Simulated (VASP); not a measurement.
# AlCo (Pm-3m) in VASP: settings compared, part 2 of 2

VASP 6.6.1.

**3. Single point, PBEsol-based global hybrid with 25 % exact exchange, collinear spin, ferromagnetic start**

This run uses another cell than the first one, of 11.21 Å³/atom.

Input file POSCAR:

```
AlCo
1.0
    2.8194032100      0.0000000000      0.0000000000
    0.0000000000      2.8194032100      0.0000000000
    0.0000000000      0.0000000000      2.8194032100
Co Al
1 1
Direct
    0.5000000000      0.5000000000      0.5000000000
    0.0000000000      0.0000000000      0.0000000000
```

Input file INCAR.step1:

```
PREC     = Accurate       # precision mode
ENCUT    = 520            # plane-wave cutoff, eV
EDIFF    = 1E-5           # SCF threshold, eV
ISMEAR   = -1             # smearing method
SIGMA    = 0.1            # smearing width, eV
LREAL    = F              # projectors in reciprocal space
LASPH    = T              # aspherical terms in the spheres
NELM     = 150            # most SCF steps
ALGO     = Normal         # electronic algorithm
ISIF     = 2              # what is computed and relaxed
LWAVE    = T              # write WAVECAR
ISPIN    = 2              # spin polarisation
MAGMOM   = 2 0            # initial moments
LORBIT   = 11             # projections on sites
LMAXMIX  = 4              # l up to which the mixer works
NBANDS   = 17             # bands
GGA      = PE             # functional
```

Input file INCAR.step2:

```
PREC     = Accurate       # precision mode
ENCUT    = 520            # plane-wave cutoff, eV
EDIFF    = 1E-6           # SCF threshold, eV
ISMEAR   = -1             # smearing method
SIGMA    = 0.1            # smearing width, eV
LREAL    = F              # projectors in reciprocal space
LASPH    = T              # aspherical terms in the spheres
NELM     = 150            # most SCF steps
ALGO     = Normal         # electronic algorithm
ISIF     = 2              # what is computed and relaxed
LWAVE    = F              # write WAVECAR
LCHARG   = T              # write CHGCAR
ISPIN    = 2              # spin polarisation
MAGMOM   = 2 0            # initial moments
LORBIT   = 11             # projections on sites
LMAXMIX  = 4              # l up to which the mixer works
GGA      = PS             # functional
LHFCALC  = T              # exact exchange
AEXX     = 0.25           # exact-exchange fraction
PRECFOCK = Normal       
LELF     = T              # ELF
LVHAR    = T            
NBANDS   = 17             # bands
ISTART   = 1
```

Input file KPOINTS:

```
regular mesh
0
Gamma
  6 6 6
```

Potentials or basis: VASP PAW PBE potentials, release 64 (Co, Al).

Launch:

```console
$ cat potpaw_PBE.64/Co/POTCAR potpaw_PBE.64/Al/POTCAR > POTCAR
$ cp INCAR.step1 INCAR
$ mpirun -np 1 vasp_std > vasp.out
$ cp INCAR.step2 INCAR
$ mpirun -np 1 vasp_std > vasp.out
```

OUTCAR:

```text
PREC = Accurate
   ENCUT = 520
   EDIFF = 1E-6
   ISMEAR = -1
   LREAL = F
   LASPH = T
   NELM = 150
   ISIF = 2
   ISPIN = 2
   LORBIT = 11
   GGA = PS
   LHFCALC = T
   AEXX = 0.25
   PRECFOCK = Normal
   ISTART = 1

 ion  position               nearest neighbor table
   1  0.500  0.500  0.500-   2 2.44   2 2.44   2 2.44   2 2.44   2 2.44   2 2.44   2 2.44   2 2.44

   2  0.000  0.000  0.000-   1 2.44   1 2.44   1 2.44   1 2.44   1 2.44   1 2.44   1 2.44   1 2.44

  LATTYP: Found a simple cubic cell.
 ALAT       =     2.8194032100

  Lattice vectors:

 A1 = (   2.8194032100,   0.0000000000,   0.0000000000)
 A2 = (   0.0000000000,   2.8194032100,   0.0000000000)
 A3 = (   0.0000000000,   0.0000000000,   2.8194032100)

Analysis of symmetry for initial positions (statically):
=====================================================================
 Subroutine PRICEL returns:
 Original cell was already a primitive cell.

 Routine SETGRP: Setting up the symmetry group for a
 simple cubic supercell.

 Subroutine GETGRP returns: Found 48 space group operations
 (whereof 48 operations were pure point group operations)
 out of a pool of 48 trial point group operations.

The static configuration has the point symmetry O_h .

Analysis of symmetry for dynamics (positions and initial velocities):
=====================================================================
 Subroutine PRICEL returns:
 Original cell was already a primitive cell.

 Routine SETGRP: Setting up the symmetry group for a
 simple cubic supercell.

 Subroutine GETGRP returns: Found 48 space group operations
 (whereof 48 operations were pure point group operations)
 out of a pool of 48 trial point group operations.

The dynamic configuration has the point symmetry O_h .

Analysis of structural, dynamic, and magnetic symmetry:
=====================================================================
 Subroutine PRICEL returns:
 Original cell was already a primitive cell.

 Routine SETGRP: Setting up the symmetry group for a
 simple cubic supercell.

 Subroutine GETGRP returns: Found 48 space group operations
 (whereof 48 operations were pure point group operations)
 out of a pool of 48 trial point group operations.

The overall configuration has the point symmetry O_h .

 Subroutine INISYM returns: Found 48 space group operations
 (whereof 48 operations are pure point group operations),
 and found     1 'primitive' translations

----------------------------------------------------------------------------------------

                                     Primitive cell

  volume of cell :      22.4115

  direct lattice vectors                    reciprocal lattice vectors
     2.819403210  0.000000000  0.000000000     0.354684990  0.000000000  0.000000000
     0.000000000  2.819403210  0.000000000     0.000000000  0.354684990  0.000000000
     0.000000000  0.000000000  2.819403210     0.000000000  0.000000000  0.354684990

  length of vectors
     2.819403210  2.819403210  2.819403210     0.354684990  0.354684990  0.354684990

  position of ions in fractional coordinates (direct lattice)
     0.500000000  0.500000000  0.500000000
[... 75 lines left out ...]
   EDIFFG = 0.1E-04   stopping-criterion for IOM
   NSW    =      0    number of steps for IOM
   IBRION =     -1    ionic relax: 0-MD 1-quasi-New 2-CG
   NFREE  =      0    steps in history (QN), initial steepest desc. (CG)
   ISIF   =      2    stress and relaxation
   ISYM   =      3    0-nonsym 1-usesym 2-fastsym
   POTIM  = 0.5000    time-step for ionic-motion
   TEBEG  =    0.0;   TEEND  =   0.0 temperature during run
   PSTRESS=    0.0 pullay stress
   NELECT =      12.0000    total number of electrons
   NUPDOWN=      -1.0000    fix difference up-down
   EMIN   =  10.00;   EMAX   =-10.00  energy-range for DOS
   EFERMI =   0.00;   METHOD = LEGACY
   ISMEAR =    -1;   SIGMA  =   0.10  broadening in eV -4-tet -1-fermi 0-gaus
   EFERMI_NEDOS =   21; number of points for ismear=-14 and -15
   IALGO  =     38    algorithm
   IMIX   =      1    mixing-type and parameters
     AMIX     =   0.40;   BMIX     =  1.00
     AMIX_MAG =   1.60;   BMIX_MAG =  1.00
  volume/ion in A,a.u.               =      11.21        75.62
  Fermi-wavevector in a.u.,A,eV,Ry     =   1.329366  2.512138 24.044423  1.767215
  Thomas-Fermi vector in A             =   2.458534
   LORBIT       =     11    0 simple, 1 ext, 2 COOP (PROOUT), +10 PAW based schemes
   GGA     = PS    functional components
   LHFCALC =     T    Hartree Fock is set to
   PRECFOCK=normal    Normal, Fast or Accurate (Low or Medium for compatibility)
   ENCUT4O =  -1.0   cutoff for four orbital integrals eV
   NKREDX  =     1    reduce k-point grid by
   NKREDY  =     1    reduce k-point grid by
   NKREDZ  =     1    reduce k-point grid by
   AEXX    =    0.2500 exact exchange contribution
   HFSCREEN=    0.0000 screening length (either q_TF or 0.3 A-1)
   HFSCREENC=   0.0000 screening length for correlation (either q_TF or 0.3 A-1)
   ENCUTFOCK=  -1.0 apply spherical cutoff to Coloumb kernel
   IVDW    =     0    specifies the selected vdW correction
   LEPSILON=     F    determine dielectric tensor
   LRPA    =     F    only Hartree local field effects (RPA)
 spin polarized calculation
  energy-cutoff  :      520.00
  volume of cell :       22.41
 maximum number of plane-waves:       624
 NGX is ok and might be reduce to    24

 number of electron      11.9999997 magnetization      -0.0181048

 Free energy of the ion-electron system (eV)
  ---------------------------------------------------
  ext. energy  EPLUGINS =         0.00000000
  ---------------------------------------------------
  free energy    TOTEN  =       -16.12232218 eV

  energy without entropy =      -16.11961762  energy(sigma->0) =      -16.12096990

 E-fermi :  10.8963     XC(G=0):  -9.8202

 val. band max:       10.7264096643   @ k =   0.5000   0.5000   0.1667
 cond. band min:      11.2153385043   @ k =   0.5000   0.5000   0.0000
 fundamental gap:      0.4889288400
 Fermi energy:        10.8963192341

 spin component 1

 k-point     1 :       0.0000    0.0000    0.0000
  band No.  band energies     occupation
      1      -2.4212      1.00000
      2       6.6040      1.00000
      3       6.6040      1.00000
      4       8.1674      1.00000
      5       8.1674      1.00000
      6       8.1674      1.00000
[... 376 lines left out ...]
      3       4.8847      1.00000
      4      10.3934      0.99350
      5      10.3934      0.99350
      6      13.7753      0.00000
[... 9 lines left out ...]
     16      45.4690      0.00000
     17      45.4690      0.00000
 Fermi energy:        10.8963192341

 spin component 2

 k-point     1 :       0.0000    0.0000    0.0000
  band No.  band energies     occupation
      1      -2.3959      1.00000
      2       6.5016      1.00000
      3       6.5016      1.00000
      4       8.1382      1.00000
      5       8.1382      1.00000
      6       8.1382      1.00000
[... 377 lines left out ...]
      4      10.2037      0.99902
      5      10.2037      0.99902
      6      13.8062      0.00000
[... 9 lines left out ...]
     16      45.4793      0.00000
     17      45.4793      0.00000

------------------------ aborting loop because EDIFF is reached ----------------------------------------

  FORCE on cell =-STRESS in cart. coord.  units (eV):
  Direction    XX          YY          ZZ          XY          YZ          ZX
  --------------------------------------------------------------------------------------
  -------------------------------------------------------------------------------------
  Total       -0.8619900     -0.8619900     -0.8619900      0.0000000      0.0000000     -0.0000000
  in kB      -61.6227720    -61.6227720    -61.6227720      0.0000000      0.0000000     -0.0000000
  external PRESSURE =     -61.6227720 kB  Pullay stress =       0.0000000 kB

 VOLUME and BASIS-vectors are now :
 -----------------------------------------------------------------------------
  energy-cutoff  :      520.00
  volume of cell :       22.41
      direct lattice vectors                 reciprocal lattice vectors
     2.819403210  0.000000000  0.000000000     0.354684990  0.000000000  0.000000000
     0.000000000  2.819403210  0.000000000     0.000000000  0.354684990  0.000000000
     0.000000000  0.000000000  2.819403210     0.000000000  0.000000000  0.354684990

 POSITION                                       TOTAL-FORCE (eV/Angst)
 -----------------------------------------------------------------------------------
      1.40970      1.40970      1.40970         0.000000      0.000000      0.000000
      0.00000      0.00000      0.00000         0.000000      0.000000      0.000000
 -----------------------------------------------------------------------------------
    total drift:                               -0.000000     -0.000000     -0.000000

  FREE ENERGIE OF THE ION-ELECTRON SYSTEM (eV)
  ---------------------------------------------------
  free  energy   TOTEN  =       -16.1223221794 eV

  energy  without entropy=      -16.1196176181  energy(sigma->0) =      -16.12096990

 total charge

# of ion       s       p       d       tot
------------------------------------------
    1        0.431   0.563   7.586   8.580
    2        0.455   0.445   0.000   0.900
--------------------------------------------------
tot          0.886   1.008   7.586   9.480

 magnetization (x)

# of ion       s       p       d       tot
------------------------------------------
    1        0.002   0.004  -0.039  -0.033
    2        0.000   0.003   0.000   0.003
--------------------------------------------------
tot          0.002   0.007  -0.039  -0.030
```

It took 70 min on 1 thread of Oxide Virtual Turin-like, shared host; peak memory 0.14 GiB.

What came out:

| Property | Result |
| --- | --- |
| Free energy | -16.1223 eV |
| Pressure | -6.2 GPa |
| Band gap on the k mesh | zero (filled and empty bands overlap) |
| Net moment | -0.02 μB per cell |
| Site moments | Co -0.03; Al +0.00 μB |
| Valence electrons inside the program's atomic spheres | Co 8.58; Al 0.90 |

Caveat: the k points lie up to 0.37 Å⁻¹ apart, too coarse for converged energies and pressures of a metal; the moments typed at the start vanished in this run; the PAW data sets were made with another functional, which shifts forces and pressure a little.

The gap in the log of VASP goes by the Fermi energy; the results here count the filled bands.